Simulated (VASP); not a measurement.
Runs of VASP 6.6.1 on ZnS. The structure is that of space group F-43m (No. 216), or close to it. The cells are those of the table. 

| task | level | cell | cutoff (eV) | gap on the mesh (eV) | pressure (GPa) | relaxed volume (Å³/atom) |
| --- | --- | --- | --- | --- | --- | --- |
| relaxation of cell and atoms | PBE+D3(BJ) | relaxed from a = 3.821 Å, angles 60.0°, 2 atoms | 500 | 2.17 | 0.0 | 19.46 |
| single point | PBE | a = 3.849 Å, angles 60.0°, 2 atoms | 500 | (c) | 0.2 | - |
| relaxation of cell and atoms | r2SCAN+rVV10 | relaxed from a = 3.821 Å, angles 60.0°, 2 atoms | 550 | 2.71 | 0.0 | 19.36 |
| single point | PBE+D3(BJ) | a = 3.801 Å, angles 60.0°, 2 atoms | 500 | 2.18 | 0.2 | - |
| relaxation of cell and atoms | r2SCAN | relaxed from a = 3.821 Å, angles 60.0°, 2 atoms | 550 | (b) | 0.1 | (a) |

Alike in all rows: potentials or basis VASP PAW PBE potentials, release 64 (Zn, S); no spin polarisation; k mesh 7 × 7 × 7; smearing gaussian 0.01 eV.

**Question.** Estimate the missing entries.

**Answer.** (a) 19.55; (b) 2.72; (c) 2.02.

Caveats: the PAW data sets were made with another functional, which shifts forces and pressure a little (at least some runs).

Time and hardware: 5 timed runs behind this (inputs of 2 atoms) took 9.8 s to 7 min of wall time each (median 16 s), on one MPI rank of Intel Xeon (Emerald Rapids) or Intel Xeon 8481C. Of these: PBE single point, 9.8 s; r2SCAN cell relaxation, 3.3 min. The times give a sense of scale, and aren't a controlled comparison. The hosts were shared, so the times are rough.
